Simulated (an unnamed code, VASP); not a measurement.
# Two plane-wave programs on Mo

Contents of INCAR:

```
PREC     = Accurate       # precision mode
ENCUT    = 520            # plane-wave cutoff, eV
EDIFF    = 1E-7           # SCF threshold, eV
ISMEAR   = 0              # smearing method
SIGMA    = 0.15           # smearing width, eV
LREAL    = F              # projectors in reciprocal space
LASPH    = T              # aspherical terms in the spheres
NELM     = 80             # most SCF steps
ALGO     = Fast           # electronic algorithm
ISIF     = 2              # what is computed and relaxed
LWAVE    = F              # write WAVECAR
LCHARG   = F              # write CHGCAR
GGA      = PS             # functional
NBANDS   = 13             # bands
```

Contents of KPOINTS:

```
Automatic mesh
0
Gamma
  22 22 22
```

File POSCAR:

```
Mo
1.0
   -1.5710000000      1.6181300000      1.5710000000
    1.5710000000     -1.6181300000      1.5710000000
    1.5710000000      1.6181300000     -1.5710000000
Mo
1
Direct
    0.0000000000      0.0000000000      0.0000000000
```

Input for the unnamed code:

```yaml
crystal:
  lattice:
    - [-1.571, 1.61813, 1.571]
    - [1.571, -1.61813, 1.571]
    - [1.571, 1.61813, -1.571]
  atoms:
    - { symbol: Mo, position: [0.0, 0.0, 0.0] }
basis:
  ecutwfc: 420
kpoints:
  mp_grid: { grid: [22, 22, 22] }
hamiltonian:
  xc: pbesol
scf:
  occupations: { method: gaussian, width: 0.15 }
output:
  forces: true
  stress: true
  eigenvalues: true
```

Change from the starting cell: strain +0.0300 x Voigt [0, 1, 0, 0, 0, 0], atoms carried along.

Alike in both runs: task single point; functional PBEsol; k mesh 22 × 22 × 22; occupations gaussian, width 0.15 eV; no spin polarisation.

|  | VASP | unnamed code |
| --- | --- | --- |
| version | VASP 6.6.1 | unnamed code |
| potentials or method | VASP PAW PBE potentials, release 64 (Mo_sv) | scalar-relativistic, plane waves, PAW |
| plane-wave cutoff (eV) | 520 | 420 |
| valence electrons in the cell | 14 | 14 |

The unnamed code gave:

- gap on the k mesh at the Fermi level (eV): none
- pressure (GPa): -10.5
- traceless stress, the component that is largest in VASP (GPa): -5.56

Q: What did VASP give for the same quantities?

A: gap on the k mesh at the Fermi level (eV): none; pressure (GPa): -10.0; traceless stress, the component that is largest in VASP (GPa): -5.56.

VASP's potentials were made for PBE, not for PBEsol. A gap of «none» marks a metal or a gap that the smearing closes.

Time and hardware:

- unnamed code: 5.9 s of wall time on 1 thread of an Arm Neoverse V2, started by `dft run input.yaml --threads 1 --pin off --max-ram 2560MiB --backend cpu --events-out ev --progress --plain --runs-dir out`.

Each time is that of a single run on a shared host, so it is rough. A run may also have computed things that aren't shown. The unnamed code was a development build. These times show the scale of the cost.
